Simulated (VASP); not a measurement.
# Ta in VASP: further runs

The runs below take Ta through single point, relaxation of cell and atoms, with PBE.

Everything below comes from runs of VASP 6.6.1. Logs are shortened: lines on timing, memory, paths and dates and some standing lists are left out, and cuts for length are marked.

**1. The cell of the first run**

It takes space group P4/nmm (No. 129, tetragonal). The conventional cell has a = 3.377 Å, b = 3.377 Å, c = 3.436 Å, α = 90.00°, β = 90.00°, γ = 90.00°. Within 3.8 Å of Ta (site symmetry 4mm) lie 14 Ta at 2.91 to 3.44 Å.

**2. Single point, PBE (atoms taken out)**

File INCAR:

```
  ALGO = Normal
  EDIFF = 1E-6
  ENCUT = 520
  GGA = PE
  ISIF = 2
  ISMEAR = 0
  LASPH = True
  LCHARG = False
  LREAL = False
  LWAVE = False
  NBANDS = 18
  NELM = 60
  PREC = Accurate
  SIGMA = 0.1
```

File KPOINTS:

```
k-points
0
Gamma
  6 6 6
```

File POSCAR:

```
Ta
1.0
    3.3768579753      0.0000000000      0.0000000000
    0.0000000000      3.3768579753      0.0000000000
    0.0000000000      0.0000000000      3.4360506628
Ta
2
Direct
    0.5000000000      0.0000000000      0.7407779287
    0.0000000000      0.5000000000      0.2592220713
```

Potentials or basis: VASP PAW PBE potentials, release 64 (Ta_pv).

Run with:

```console
> cat potpaw_PBE.64/Ta_pv/POTCAR > POTCAR
> mpirun -np 1 vasp_std > vasp.out
```

OUTCAR:

```text
EDIFF = 1E-6
   ENCUT = 520
   GGA = PE
   ISIF = 2
   ISMEAR = 0
   LASPH = True
   LREAL = False
   NELM = 60
   PREC = Accurate

 ion  position               nearest neighbor table
   1  0.500  0.000  0.741-   2 2.91   2 2.91   2 2.91   2 2.91   2 2.98   2 2.98   2 2.98   2 2.98

   2  0.000  0.500  0.259-   1 2.91   1 2.91   1 2.91   1 2.91   1 2.98   1 2.98   1 2.98   1 2.98

  LATTYP: Found a simple tetragonal cell.
 ALAT       =     3.3768579753
 C/A-ratio  =     1.0175289242

  Lattice vectors:

 A1 = (   3.3768579753,   0.0000000000,   0.0000000000)
 A2 = (   0.0000000000,   3.3768579753,   0.0000000000)
 A3 = (   0.0000000000,   0.0000000000,   3.4360506628)

Analysis of symmetry for initial positions (statically):
=====================================================================
 Subroutine PRICEL returns:
 Original cell was already a primitive cell.

 Routine SETGRP: Setting up the symmetry group for a
 simple tetragonal supercell.

 Subroutine GETGRP returns: Found 16 space group operations
 (whereof  8 operations were pure point group operations)
 out of a pool of 16 trial point group operations.

The static configuration has the point symmetry D_2d.
 The point group associated with its full space group is D_4h.

Analysis of symmetry for dynamics (positions and initial velocities):
=====================================================================
 Subroutine PRICEL returns:
 Original cell was already a primitive cell.

 Routine SETGRP: Setting up the symmetry group for a
 simple tetragonal supercell.

 Subroutine GETGRP returns: Found 16 space group operations
 (whereof  8 operations were pure point group operations)
 out of a pool of 16 trial point group operations.

The dynamic configuration has the point symmetry D_2d.
 The point group associated with its full space group is D_4h.

 Subroutine INISYM returns: Found 16 space group operations
 (whereof  8 operations are pure point group operations),
 and found     1 'primitive' translations

----------------------------------------------------------------------------------------

                                     Primitive cell

  volume of cell :      39.1819

  direct lattice vectors                    reciprocal lattice vectors
     3.376857975  0.000000000  0.000000000     0.296133272  0.000000000  0.000000000
     0.000000000  3.376857975  0.000000000     0.000000000  0.296133272  0.000000000
     0.000000000  0.000000000  3.436050663     0.000000000  0.000000000  0.291031797

  length of vectors
     3.376857975  3.376857975  3.436050663     0.296133272  0.296133272  0.291031797

  position of ions in fractional coordinates (direct lattice)
     0.500000000  0.000000000  0.740777929
     0.000000000  0.500000000  0.259222071

  ion indices of the primitive-cell ions
   primitive index   ion index
                 1           1
                 2           2

----------------------------------------------------------------------------------------

 KPOINTS: k-points

Automatic generation of k-mesh.
 Grid dimensions read from file:
 generate k-points for:    6    6    6

 Generating k-lattice:

  Cartesian coordinates                     Fractional coordinates (reciprocal lattice)
     0.049355545  0.000000000  0.000000000     0.166666667  0.000000000  0.000000000
     0.000000000  0.049355545  0.000000000     0.000000000  0.166666667  0.000000000
     0.000000000  0.000000000  0.048505300     0.000000000  0.000000000  0.166666667

  Length of vectors
     0.049355545  0.049355545  0.048505300

  Shift w.r.t. Gamma in fractional coordinates (k-lattice)
     0.000000000  0.000000000  0.000000000

 Subroutine IBZKPT returns following result:
 ===========================================

 Found     40 irreducible k-points:

 Following reciprocal coordinates:
            Coordinates               Weight
  0.000000  0.000000  0.000000      1.000000
  0.166667  0.000000  0.000000      4.000000
  0.333333  0.000000  0.000000      4.000000
  0.500000  0.000000  0.000000      2.000000
  0.166667  0.166667  0.000000      4.000000
  0.333333  0.166667  0.000000      8.000000
[... 16 lines left out ...]
  0.333333  0.000000  0.333333      8.000000
  0.500000  0.000000  0.333333      4.000000
 [... further k-points ...]
   k-points           NKPTS =     40   k-points in BZ     NKDIM =     40   number of bands    NBANDS=     18
   number of dos      NEDOS =    301   number of ions     NIONS =      2
   total plane-waves  NPLWV =  21952
   dimension x,y,z NGX =    28 NGY =   28 NGZ =   28
   dimension x,y,z NGXF=    56 NGYF=   56 NGZF=   56
   ions per type =               2
   NGX,Y,Z   is equivalent  to a cutoff of  13.78, 13.78, 13.55 a.u.
   NGXF,Y,Z  is equivalent  to a cutoff of  27.57, 27.57, 27.09 a.u.
 SYSTEM =  unknown system
   PREC   = accura    normal or accurate (medium, high low for compatibility)
   ISTART =      0    job   : 0-new  1-cont  2-samecut
   ICHARG =      2    charge: 1-file 2-atom 10-const
   ISPIN  =      1    spin polarized calculation?
   LNONCOLLINEAR =      F non collinear calculations
   LSORBIT =      F    spin-orbit coupling
   LASPH  =      T    aspherical Exc in radial PAW
   ENCUT  =  520.0 eV  38.22 Ry    6.18 a.u.   6.28  6.28  6.39*2*pi/ulx,y,z
   NELM   =     60;   NELMIN=  2; NELMDL= -5     # of ELM steps
   EDIFF  = 0.1E-05   stopping-criterion for ELM
   LREAL  =      F    real-space projection
   EDIFFG = 0.1E-04   stopping-criterion for IOM
   NSW    =      0    number of steps for IOM
   IBRION =     -1    ionic relax: 0-MD 1-quasi-New 2-CG
   NFREE  =      0    steps in history (QN), initial steepest desc. (CG)
   ISIF   =      2    stress and relaxation
   ISYM   =      2    0-nonsym 1-usesym 2-fastsym
   POTIM  = 0.5000    time-step for ionic-motion
   TEBEG  =    0.0;   TEEND  =   0.0 temperature during run
   PSTRESS=    0.0 pullay stress
   NELECT =      22.0000    total number of electrons
   NUPDOWN=      -1.0000    fix difference up-down
   EMIN   =  10.00;   EMAX   =-10.00  energy-range for DOS
   EFERMI =   0.00;   METHOD = LEGACY
   ISMEAR =     0;   SIGMA  =   0.10  broadening in eV -4-tet -1-fermi 0-gaus
   EFERMI_NEDOS =   21; number of points for ismear=-14 and -15
   IALGO  =     38    algorithm
   IMIX   =      4    mixing-type and parameters
     AMIX     =   0.40;   BMIX     =  1.00
     AMIX_MAG =   1.60;   BMIX_MAG =  1.00
  volume/ion in A,a.u.               =      19.59       132.21
  Fermi-wavevector in a.u.,A,eV,Ry     =   1.350581  2.552228 24.817970  1.824069
  Thomas-Fermi vector in A             =   2.478074
   LORBIT       =      0    0 simple, 1 ext, 2 COOP (PROOUT), +10 PAW based schemes
   GGA     = PE    functional components
   LHFCALC =     F    Hartree Fock is set to
   AEXX    =    0.0000 exact exchange contribution
   IVDW    =     0    specifies the selected vdW correction
   LEPSILON=     F    determine dielectric tensor
   LRPA    =     F    only Hartree local field effects (RPA)
 non-spin polarized calculation
 Gauss-broadening in eV      SIGMA  =   0.10
  energy-cutoff  :      520.00
  volume of cell :       39.18
 maximum number of plane-waves:      1068
 NGX is ok and might be reduce to    28
   NGX = 13   NGY = 13   NGZ = 13

 number of electron      21.9999998 magnetization

 Free energy of the ion-electron system (eV)
  ---------------------------------------------------
  ext. energy  EPLUGINS =         0.00000000
  ---------------------------------------------------
  free energy    TOTEN  =       -23.47317619 eV

  energy without entropy =      -23.44553921  energy(sigma->0) =      -23.45935770

 E-fermi :   4.7740     XC(G=0): -12.1937

 val. band max:        4.7733263140   @ k =   0.3333   0.1667   0.0000
 cond. band min:       4.8454312384   @ k =   0.1667   0.1667   0.5000
 fundamental gap:      0.0721049244
 Fermi energy:         4.7739796655

 k-point     1 :       0.0000    0.0000    0.0000
  band No.  band energies     occupation
      1     -29.2251      2.00000
      2     -29.1963      2.00000
      3     -29.1963      2.00000
      4     -28.5816      2.00000
      5     -28.5752      2.00000
      6     -28.5752      2.00000
[... 10 lines left out ...]
     17      10.9876      0.00000
     18      12.5385      0.00000

 k-point     2 :       0.1667    0.0000    0.0000
  band No.  band energies     occupation
      1     -29.1971      2.00000
      2     -29.1815      2.00000
      3     -29.1530      2.00000
      4     -28.6604      2.00000
      5     -28.6218      2.00000
      6     -28.6149      2.00000
[... 10 lines left out ...]
     17      10.4622      0.00000
     18      11.2525      0.00000

 k-point     3 :       0.3333    0.0000    0.0000
  band No.  band energies     occupation
      1     -29.1702      2.00000
      2     -29.0676      2.00000
      3     -29.0360      2.00000
      4     -28.8529      2.00000
      5     -28.7331      2.00000
      6     -28.7250      2.00000
[... 10 lines left out ...]
     17       9.4295      0.00000
     18       9.4480      0.00000

 k-point     4 :       0.5000    0.0000    0.0000
  band No.  band energies     occupation
      1     -29.0688      2.00000
      2     -29.0688      2.00000
      3     -28.8832      2.00000
      4     -28.8832      2.00000
      5     -28.8787      2.00000
      6     -28.8787      2.00000
[... 375 lines left out ...]
      4     -28.8958      2.00000
      5     -28.7398      2.00000
      6     -28.6235      2.00000
[... 10 lines left out ...]
     17      10.4550      0.00000
     18      10.5752      0.00000

 k-point    23 :       0.3333    0.0000    0.3333
  band No.  band energies     occupation
      1     -29.4048      2.00000
      2     -29.2584      2.00000
      3     -28.9524      2.00000
      4     -28.7915      2.00000
      5     -28.7404      2.00000
      6     -28.5774      2.00000
[... 10 lines left out ...]
     17      11.0330      0.00000
     18      11.5942      0.00000

 k-point    24 :       0.5000    0.0000    0.3333
  band No.  band energies     occupation
      1     -29.3986      2.00000
      2     -29.3986      2.00000
      3     -28.8685      2.00000
      4     -28.8685      2.00000
      5     -28.6236      2.00000
      6     -28.6236      2.00000
[... 10 lines left out ...]
     17      10.9582      0.00000
     18      10.9582      0.00000

 [... further k-points ...]

------------------------ aborting loop because EDIFF is reached ----------------------------------------

  FORCE on cell =-STRESS in cart. coord.  units (eV):
  Direction    XX          YY          ZZ          XY          YZ          ZX
  --------------------------------------------------------------------------------------
  -------------------------------------------------------------------------------------
  Total       -2.5668283     -2.5668283     -2.9748861      0.0000000      0.0000000      0.0000000
  in kB     -104.9596185   -104.9596185   -121.6454217      0.0000000      0.0000000      0.0000000
  external PRESSURE =    -110.5215529 kB  Pullay stress =       0.0000000 kB

 VOLUME and BASIS-vectors are now :
 -----------------------------------------------------------------------------
  energy-cutoff  :      520.00
  volume of cell :       39.18
      direct lattice vectors                 reciprocal lattice vectors
     3.376857975  0.000000000  0.000000000     0.296133272  0.000000000  0.000000000
     0.000000000  3.376857975  0.000000000     0.000000000  0.296133272  0.000000000
     0.000000000  0.000000000  3.436050663     0.000000000  0.000000000  0.291031797

 POSITION                                       TOTAL-FORCE (eV/Angst)
 -----------------------------------------------------------------------------------
      1.68843      0.00000      2.54535         0.000000      0.000000      0.406530
      0.00000      1.68843      0.89070        -0.000000      0.000000     -0.406530
 -----------------------------------------------------------------------------------
    total drift:                                0.000000      0.000000     -0.000000

  FREE ENERGIE OF THE ION-ELECTRON SYSTEM (eV)
  ---------------------------------------------------
  free  energy   TOTEN  =       -23.4731761915 eV

  energy  without entropy=      -23.4455392104  energy(sigma->0) =      -23.45935770
```

Wall time 9.5 s (1 thread of Intel Xeon 6975P-C (Granite Rapids), shared host); peak memory 0.16 GiB.

Results:

```
Free energy            : -23.4732 eV
Pressure               : -11.1 GPa
Largest force          : 0.407 eV/Å
Band gap on the k mesh : zero (bands 11 and 12 overlap by 2.40 eV)
```

Forces in eV/Å, atoms in the order of the input:
```
Ta   0.000  0.000  0.407
Ta   0.000  0.000 -0.407
```

Stress tensor (GPa, compression positive):
```
-10.50   0.00   0.00
  0.00 -10.50   0.00
  0.00   0.00 -12.16
```

Levels at points of the mesh, in eV from the Fermi level:
```csv
k point,band 8,band 9,band 10,band 11,band 12,band 13,band 14,band 15
"(0.00, 0.00, 0.00)",-3.29,-3.26,0.72,0.72,0.89,3.63,3.83,6.19
"(0.50, 0.00, 0.00)",-3.57,-0.67,-0.67,1.17,1.17,1.24,1.24,3.02
"(0.50, 0.50, 0.00)",-3.95,-1.39,-1.39,1.38,1.38,3.75,3.75,4.61
"(0.00, 0.00, 0.50)",-3.60,-0.95,-0.42,1.29,1.29,1.33,1.33,2.78
"(0.50, 0.00, 0.50)",-3.97,-1.20,-1.20,1.26,1.26,3.50,3.50,4.50
"(0.50, 0.50, 0.50)",-1.17,-1.15,-1.15,-1.02,-1.02,4.58,4.58,4.74
```

Caveat: the cell differs from its parent crystal (atoms taken out); the cell stands under tension; spin-orbit coupling is left out, which moves the levels of the heavy elements.

**3. Single point, PBE (atoms taken out, then relaxed in part)**

File INCAR:

```
SYSTEM = Ta
PREC = Accurate
ENCUT = 520
EDIFF = 1E-6
ISMEAR = 0
SIGMA = 0.1
LREAL = .False.
LASPH = .True.
NELM = 80
ALGO = Normal
ISIF = 2
LWAVE = .False.
LCHARG = .False.
GGA = PE
NBANDS = 18
```

File KPOINTS:

```
regular mesh
0
Gamma
  10 10 10
  0 0 0
```

File POSCAR:

```
Ta
1.0
    3.3210768735      0.0000000000      0.0000000000
    0.0000000000      3.3210768735      0.0000000000
    0.0000000000      0.0000000000      3.3204190754
Ta
2
Direct
    0.5000000000      0.0000000000      0.7500000000
    0.0000000000      0.5000000000      0.2500000000
```

Potentials or basis: VASP PAW PBE potentials, release 64 (Ta_pv).

Run with:

```console
> cat potpaw_PBE.64/Ta_pv/POTCAR > POTCAR
> mpirun -np 1 vasp_std > vasp.out
```

Wall time 27 s (1 thread of Intel Xeon 6975P-C (Granite Rapids), shared host); peak memory 0.2 GiB.

It converged, with:

| Item | Value |
| --- | --- |
| Free energy | -23.6345 eV |
| Pressure | 0.1 GPa |
| Band gap on the k mesh | zero (bands 11 and 12 overlap by 2.73 eV) |

Levels at points of the mesh, in eV from the Fermi level:
| k point | band 8 | band 9 | band 10 | band 11 | band 12 | band 13 | band 14 | band 15 |
| --- | --- | --- | --- | --- | --- | --- | --- | --- |
| (0.00, 0.00, 0.00) | -3.70 | -3.70 | 0.74 | 0.74 | 0.74 | 3.95 | 3.95 | 6.70 |
| (0.50, 0.00, 0.00) | -3.70 | -0.88 | -0.88 | 1.25 | 1.25 | 1.25 | 1.25 | 3.16 |
| (0.50, 0.50, 0.00) | -4.30 | -1.49 | -1.49 | 1.52 | 1.52 | 3.82 | 3.82 | 4.83 |
| (0.00, 0.00, 0.50) | -3.70 | -0.88 | -0.88 | 1.25 | 1.25 | 1.25 | 1.25 | 3.15 |
| (0.50, 0.00, 0.50) | -4.30 | -1.49 | -1.49 | 1.52 | 1.52 | 3.82 | 3.82 | 4.83 |
| (0.50, 0.50, 0.50) | -1.21 | -1.21 | -1.21 | -1.21 | -1.21 | 4.99 | 4.99 | 5.00 |

Caveat: the cell differs from its parent crystal (atoms taken out, then relaxed in part); spin-orbit coupling is left out, which moves the levels of the heavy elements.

(Continued in part 2 of 2.)
